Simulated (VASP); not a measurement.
# Ag (Fm-3m) in VASP: further runs

Ag is run at these levels: PBE; tasks: relaxation of cell and atoms, single point.

All numbers are computed with VASP 6.6.1; they aren't measurements. Logs are shortened: lines on timing, memory, paths and dates and some standing lists are left out, and cuts for length are marked.

### Step 1. The cell of the first run

It takes space group Fm-3m (No. 225, cubic). Conventional cell: a = 4.090 Å, b = 4.090 Å, c = 4.090 Å, α = 90.00°, β = 90.00°, γ = 90.00°. Ag (site symmetry m-3m) has 12 Ag at 2.89 Å within 3.8 Å.

### Step 2. Relaxation of cell and atoms, PBE

Contents of INCAR:

```
PREC = Accurate
ENCUT = 500
EDIFF = 1E-7
ISMEAR = 1
SIGMA = 0.05
LREAL = False
LASPH = True
NELM = 120
ALGO = Normal
ISIF = 3
LWAVE = False
LCHARG = False
GGA = PE
IBRION = 2
NSW = 80
EDIFFG = -0.02
GGA_COMPAT = False
NELMIN = 4
```

Contents of KPOINTS:

```
Automatic mesh
0
Gamma
  5 5 5
```

Contents of POSCAR:

```
Ag
1.0
    4.0900000000      0.0000000000      0.0000000000
    0.0000000000      4.0900000000      0.0000000000
    0.0000000000      0.0000000000      4.0900000000
Ag
4
Direct
    0.0000000000      0.0000000000      0.0000000000
    0.0000000000      0.5000000000      0.5000000000
    0.5000000000      0.0000000000      0.5000000000
    0.5000000000      0.5000000000      0.0000000000
```

Potentials or basis: VASP PAW PBE potentials, release 64 (Ag).

On the command line:

```console
$ cat potpaw_PBE.64/Ag/POTCAR > POTCAR
$ mpirun -np 1 vasp_std > vasp.out
```

OUTCAR:

```text
PREC = Accurate
   ENCUT = 500
   EDIFF = 1E-7
   ISMEAR = 1
   LREAL = False
   LASPH = True
   NELM = 120
   ISIF = 3
   GGA = PE
   IBRION = 2
   NSW = 80
   EDIFFG = -0.02
   NELMIN = 4

 ion  position               nearest neighbor table
   1  0.000  0.000  0.000-   2 2.89   3 2.89   4 2.89   2 2.89   3 2.89   2 2.89   4 2.89   2 2.89
                             3 2.89   4 2.89   3 2.89   4 2.89
   2  0.000  0.500  0.500-   1 2.89   3 2.89   4 2.89   1 2.89   4 2.89   1 2.89   3 2.89   1 2.89
                             3 2.89   4 2.89   4 2.89   3 2.89
   3  0.500  0.000  0.500-   1 2.89   2 2.89   4 2.89   1 2.89   4 2.89   2 2.89   4 2.89   4 2.89
                             1 2.89   2 2.89   1 2.89   2 2.89
   4  0.500  0.500  0.000-   1 2.89   2 2.89   3 2.89   2 2.89   3 2.89   1 2.89   3 2.89   3 2.89
                             1 2.89   2 2.89   2 2.89   1 2.89

  LATTYP: Found a simple cubic cell.
 ALAT       =     4.0900000000

  Lattice vectors:

 A1 = (   4.0900000000,   0.0000000000,   0.0000000000)
 A2 = (   0.0000000000,   4.0900000000,   0.0000000000)
 A3 = (   0.0000000000,   0.0000000000,   4.0900000000)

Analysis of symmetry for initial positions (statically):
=====================================================================
 Subroutine PRICEL returns following result:

  LATTYP: Found a face centered cubic cell.
 ALAT       =     4.0900000000

  Lattice vectors:

 A1 = (   2.0450000000,  -2.0450000000,   0.0000000000)
 A2 = (   2.0450000000,   0.0000000000,   2.0450000000)
 A3 = (   0.0000000000,  -2.0450000000,   2.0450000000)

   4 primitive cells build up your supercell.

 Routine SETGRP: Setting up the symmetry group for a
 simple cubic supercell.

 Subroutine GETGRP returns: Found 48 space group operations
 (whereof 48 operations were pure point group operations)
 out of a pool of 48 trial point group operations.

The static configuration has the point symmetry O_h .

Analysis of symmetry for dynamics (positions and initial velocities):
=====================================================================
 Subroutine PRICEL returns following result:

  LATTYP: Found a face centered cubic cell.
 ALAT       =     4.0900000000

  Lattice vectors:

 A1 = (   2.0450000000,  -2.0450000000,   0.0000000000)
 A2 = (   2.0450000000,   0.0000000000,   2.0450000000)
 A3 = (   0.0000000000,  -2.0450000000,   2.0450000000)

   4 primitive cells build up your supercell.

 Routine SETGRP: Setting up the symmetry group for a
 simple cubic supercell.

 Subroutine GETGRP returns: Found 48 space group operations
 (whereof 48 operations were pure point group operations)
 out of a pool of 48 trial point group operations.

The dynamic configuration has the point symmetry O_h .

 Subroutine INISYM returns: Found 48 space group operations
 (whereof 48 operations are pure point group operations),
 and found     4 'primitive' translations

----------------------------------------------------------------------------------------

                                     Primitive cell

  volume of cell :      17.1045

  direct lattice vectors                    reciprocal lattice vectors
     2.045000000 -2.045000000  0.000000000     0.244498778 -0.244498778 -0.244498778
     2.045000000  0.000000000  2.045000000     0.244498778  0.244498778  0.244498778
     0.000000000 -2.045000000  2.045000000    -0.244498778 -0.244498778  0.244498778

  length of vectors
     2.892066735  2.892066735  2.892066735     0.423484305  0.423484305  0.423484305

  position of ions in fractional coordinates (direct lattice)
     0.000000000  0.000000000  0.000000000

  ion indices of the primitive-cell ions
   primitive index   ion index
                 1           1

----------------------------------------------------------------------------------------

 KPOINTS: Automatic mesh

Automatic generation of k-mesh.
 Grid dimensions read from file:
 generate k-points for:    5    5    5

 Generating k-lattice:

  Cartesian coordinates                     Fractional coordinates (reciprocal lattice)
     0.048899756  0.000000000  0.000000000     0.200000000  0.000000000  0.000000000
     0.000000000  0.048899756  0.000000000     0.000000000  0.200000000  0.000000000
     0.000000000  0.000000000  0.048899756     0.000000000  0.000000000  0.200000000

  Length of vectors
     0.048899756  0.048899756  0.048899756

  Shift w.r.t. Gamma in fractional coordinates (k-lattice)
     0.000000000  0.000000000  0.000000000

 Subroutine IBZKPT returns following result:
 ===========================================

 Found     10 irreducible k-points:

 Following reciprocal coordinates:
            Coordinates               Weight
  0.000000  0.000000  0.000000      1.000000
  0.200000  0.000000  0.000000      6.000000
  0.400000  0.000000  0.000000      6.000000
  0.200000  0.200000  0.000000     12.000000
  0.400000  0.200000  0.000000     24.000000
  0.400000  0.400000  0.000000     12.000000
  0.200000  0.200000  0.200000      8.000000
  0.400000  0.200000  0.200000     24.000000
  0.400000  0.400000  0.200000     24.000000
  0.400000  0.400000  0.400000      8.000000
   k-points           NKPTS =     10   k-points in BZ     NKDIM =     10   number of bands    NBANDS=     26
   number of dos      NEDOS =    301   number of ions     NIONS =      4
   total plane-waves  NPLWV =  27000
   dimension x,y,z NGX =    30 NGY =   30 NGZ =   30
   dimension x,y,z NGXF=    60 NGYF=   60 NGZF=   60
   ions per type =               4
   NGX,Y,Z   is equivalent  to a cutoff of  12.19, 12.19, 12.19 a.u.
   NGXF,Y,Z  is equivalent  to a cutoff of  24.39, 24.39, 24.39 a.u.
 SYSTEM =  unknown system
   PREC   = accura    normal or accurate (medium, high low for compatibility)
   ISTART =      0    job   : 0-new  1-cont  2-samecut
   ICHARG =      2    charge: 1-file 2-atom 10-const
   ISPIN  =      1    spin polarized calculation?
   LNONCOLLINEAR =      F non collinear calculations
   LSORBIT =      F    spin-orbit coupling
   LASPH  =      T    aspherical Exc in radial PAW
   ENCUT  =  500.0 eV  36.75 Ry    6.06 a.u.   7.46  7.46  7.46*2*pi/ulx,y,z
   NELM   =    120;   NELMIN=  4; NELMDL= -5     # of ELM steps
   EDIFF  = 0.1E-06   stopping-criterion for ELM
   LREAL  =      F    real-space projection
   EDIFFG = -.2E-01   stopping-criterion for IOM
   NSW    =     80    number of steps for IOM
   IBRION =      2    ionic relax: 0-MD 1-quasi-New 2-CG
   NFREE  =      1    steps in history (QN), initial steepest desc. (CG)
   ISIF   =      3    stress and relaxation
   ISYM   =      2    0-nonsym 1-usesym 2-fastsym
   POTIM  = 0.5000    time-step for ionic-motion
   TEBEG  =    0.0;   TEEND  =   0.0 temperature during run
   PSTRESS=    0.0 pullay stress
   NELECT =      44.0000    total number of electrons
   NUPDOWN=      -1.0000    fix difference up-down
   EMIN   =  10.00;   EMAX   =-10.00  energy-range for DOS
   EFERMI =   0.00;   METHOD = LEGACY
   ISMEAR =     1;   SIGMA  =   0.05  broadening in eV -4-tet -1-fermi 0-gaus
   EFERMI_NEDOS =   21; number of points for ismear=-14 and -15
   IALGO  =     38    algorithm
   IMIX   =      4    mixing-type and parameters
     AMIX     =   0.40;   BMIX     =  1.00
     AMIX_MAG =   1.60;   BMIX_MAG =  1.00
  volume/ion in A,a.u.               =      17.10       115.43
  Fermi-wavevector in a.u.,A,eV,Ry     =   1.413088  2.670348 27.168338  1.996817
  Thomas-Fermi vector in A             =   2.534769
   LORBIT       =      0    0 simple, 1 ext, 2 COOP (PROOUT), +10 PAW based schemes
   GGA     = PE    functional components
   LHFCALC =     F    Hartree Fock is set to
   AEXX    =    0.0000 exact exchange contribution
   IVDW    =     0    specifies the selected vdW correction
   LEPSILON=     F    determine dielectric tensor
   LRPA    =     F    only Hartree local field effects (RPA)
 conjugate gradient relaxation of ions
 non-spin polarized calculation
 Methfessel and Paxton  Order N= 1 SIGMA  =   0.05
  energy-cutoff  :      500.00
  volume of cell :       68.42
 maximum number of plane-waves:      1763
 NGX is ok and might be reduce to    30

--------------------------------------- Ionic step        1  -------------------------------------------

 number of electron      44.0000009 magnetization

 Free energy of the ion-electron system (eV)
  ---------------------------------------------------
  ext. energy  EPLUGINS =         0.00000000
  ---------------------------------------------------
  free energy    TOTEN  =       -10.73759718 eV

  energy without entropy =      -10.73520862  energy(sigma->0) =      -10.73680099

------------------------ aborting loop because EDIFF is reached ----------------------------------------

  FORCE on cell =-STRESS in cart. coord.  units (eV):
  Direction    XX          YY          ZZ          XY          YZ          ZX
  --------------------------------------------------------------------------------------
  -------------------------------------------------------------------------------------
  Total        2.2115544      2.2115544      2.2115544     -0.0000000     -0.0000000     -0.0000000
  in kB       51.7890902     51.7890902     51.7890902     -0.0000000     -0.0000000     -0.0000000
  external PRESSURE =      51.7890902 kB  Pullay stress =       0.0000000 kB
[... 61 lines left out ...]
  energy  without entropy=      -10.7742673589  energy(sigma->0) =      -10.77577970

--------------------------------------- Ionic step        3  -------------------------------------------

 number of electron      44.0000043 magnetization

 Free energy of the ion-electron system (eV)
  ---------------------------------------------------
  ext. energy  EPLUGINS =         0.00000000
  ---------------------------------------------------
  free energy    TOTEN  =       -10.79165409 eV

  energy without entropy =      -10.78942452  energy(sigma->0) =      -10.79091090

 E-fermi :   7.4515     XC(G=0): -11.8872

 val. band max:        7.4281575282   @ k =   0.4000   0.4000   0.2000
 cond. band min:       7.8809628853   @ k =   0.4000   0.4000   0.4000
 fundamental gap:      0.4528053572
 Fermi energy:         7.4515424859

 k-point     1 :       0.0000    0.0000    0.0000
  band No.  band energies     occupation
      1       0.3266      2.00000
      2       1.6172      2.00000
      3       1.6172      2.00000
      4       1.6172      2.00000
      5       1.7406      2.00000
      6       1.7406      2.00000
[... 310 lines left out ...]
  FREE ENERGIE OF THE ION-ELECTRON SYSTEM (eV)
  ---------------------------------------------------
  free  energy   TOTEN  =       -10.7916540948 eV

  energy  without entropy=      -10.7894245245  energy(sigma->0) =      -10.79091090

 reached required accuracy - stopping structural energy minimisation
```

Wall time 40 s (1 thread of Intel Xeon (Emerald Rapids), shared host); peak memory 0.17 GiB.

What came out:

```yaml
Free_energy: -10.7917 eV
Relaxed_volume: 17.99 Å³/atom
Relaxed_cell: a = 4.160 Å, b = 4.160 Å, c = 4.160 Å, α = 90.00°, β = 90.00°, γ = 90.00°
Space_group_after_relaxing_to_0.1_Å: Fm-3m (No. 225)
Energy_gained_by_relaxing: 13.5 meV/atom
Ionic_steps: 3
Pressure_after_relaxing: 0.0 GPa
Band_gap_on_the_k_mesh: zero (bands 22 and 23 overlap by 2.10 eV)
```

Step by step:
| step | energy change (eV) | largest force (eV/Å) | pressure (GPa) | volume (Å³) |
| --- | --- | --- | --- | --- |
| 1 | 0.0000 | 0.0000 | 5.18 | 68.42 |
| 2 | -0.0389 | 0.0000 | -2.24 | 74.04 |
| 3 | -0.0541 | 0.0000 | 0.00 | 71.97 |

Final structure:
```yaml
crystal:
  lattice:
    - [4.15958, 0.00000, 0.00000]
    - [0.00000, 4.15958, 0.00000]
    - [0.00000, 0.00000, 4.15958]
  atoms:
    - { symbol: Ag, position: [0.00000, 0.00000, 0.00000] }
    - { symbol: Ag, position: [0.00000, 0.50000, 0.50000] }
    - { symbol: Ag, position: [0.50000, 0.00000, 0.50000] }
    - { symbol: Ag, position: [0.50000, 0.50000, 0.00000] }
```

Levels at points of the mesh, in eV from the Fermi level:
| k point | band 18 | band 19 | band 20 | band 21 | band 22 | band 23 | band 24 | band 25 | band 26 |
| --- | --- | --- | --- | --- | --- | --- | --- | --- | --- |
| (0.00, 0.00, 0.00) | -2.49 | -2.49 | -2.49 | -2.49 | 1.91 | 1.91 | 1.91 | 6.60 | 6.60 |

### Step 3. Single point, PBE

This run uses another cell than the first one, of 18.00 Å³/atom.

Contents of INCAR:

```
SYSTEM = Ag
ALGO     = Normal         ! electronic algorithm
EDIFF    = 1E-6           ! SCF threshold, eV
ENCUT    = 500            ! plane-wave cutoff, eV
GGA      = PE             ! functional
GGA_COMPAT= .False.      
ISIF     = 2              ! what is computed and relaxed
ISMEAR   = 1              ! smearing method
LASPH    = .True.         ! aspherical terms in the spheres
LCHARG   = .True.         ! write CHGCAR
LELF     = .True.         ! ELF
LREAL    = .False.        ! projectors in reciprocal space
LVHAR    = .True.       
LWAVE    = .False.        ! write WAVECAR
NBANDS   = 30             ! bands
NELM     = 120            ! most SCF steps
PREC     = Accurate       ! precision mode
SIGMA    = 0.05           ! smearing width, eV
```

Contents of KPOINTS:

```
k-points
0
Gamma
  5 5 5
  0 0 0
```

Contents of POSCAR:

```
Ag
1.0
    4.1597900493      0.0000000000      0.0000000000
    0.0000000000      4.1597900493      0.0000000000
    0.0000000000      0.0000000000      4.1597900493
Ag
4
Direct
    0.0000000000      0.0000000000      0.0000000000
    0.0000000000      0.5000000000      0.5000000000
    0.5000000000      0.0000000000      0.5000000000
    0.5000000000      0.5000000000      0.0000000000
```

Potentials or basis: VASP PAW PBE potentials, release 64 (Ag).

On the command line:

```console
$ cat potpaw_PBE.64/Ag/POTCAR > POTCAR
$ mpirun -np 1 vasp_std > vasp.out
```

Wall time 12 s (1 thread of Intel Xeon 8481C, shared host); peak memory 0.17 GiB.

It converged, with:

```
Free energy            : -10.7923 eV
Pressure               : 0.0 GPa
Band gap on the k mesh : zero (bands 22 and 23 overlap by 2.10 eV)
```

Levels at points of the mesh, in eV from the Fermi level:
```
           k point  band 20  band 21  band 22  band 23  band 24  band 25
(0.00, 0.00, 0.00)    -2.49    -2.49     1.91     1.91     1.91     6.60
```

The gap in the log of VASP goes by the Fermi energy; the results here count the filled bands.